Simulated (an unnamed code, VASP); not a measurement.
**One calculation of Al2GaAs3, two programs**

```xyz
6
Lattice="-2.0292 2.0292 8.5791 2.0292 -2.0292 8.5791 2.0292 2.0292 -8.5791" Properties=species:S:1:pos:R:3 pbc="T T T"
Al    0.0000    0.0000   11.4408
Al    0.0000    0.0000    5.7175
Ga    0.0000    0.0000    0.0000
As    0.0000    2.0292    7.1394
As    2.0292    0.0000    4.2896
As    0.0000    2.0292    1.4398
```

Alike in both runs: functional PBE; k mesh 6 × 6 × 6; occupations gaussian, width 0.1 eV; no spin polarisation.

The unnamed code relaxed the structure, and its values are those at the end. VASP's run is a single point on that final structure, the one shown.

```csv
,VASP,unnamed code
version,VASP 6.6.1,unnamed code
potentials or method,"VASP PAW PBE potentials, release 64 (Al, Ga_d, As)","scalar-relativistic, plane waves, PAW"
plane-wave cutoff (eV),500,420
valence electrons in the cell,34,64
```

The unnamed code gave:

- gap on the k mesh at the Fermi level (eV): 1.12
- least direct gap on the mesh (eV): 1.12
- pressure (GPa): 0.1

Q: Which values does VASP return?

A: gap on the k mesh at the Fermi level (eV): 1.12; least direct gap on the mesh (eV): 1.12; pressure (GPa): 0.2.

VASP's potentials hold 34 valence electrons a cell and the unnamed code's 64, so a difference there can come from the potentials and not from the codes.

Time and hardware:

- unnamed code: 87 s of wall time on 1 thread of an Arm Neoverse V1, started by `dft run input.yaml --threads 1 --pin off --max-ram 2560MiB --backend cpu --events-out ev --progress --plain --runs-dir out`.

Each time is that of a single run on a shared host, so it is rough. The unnamed code's time covers its whole relaxation, of 5 steps. The unnamed code was a development build. These times show the scale of the cost.
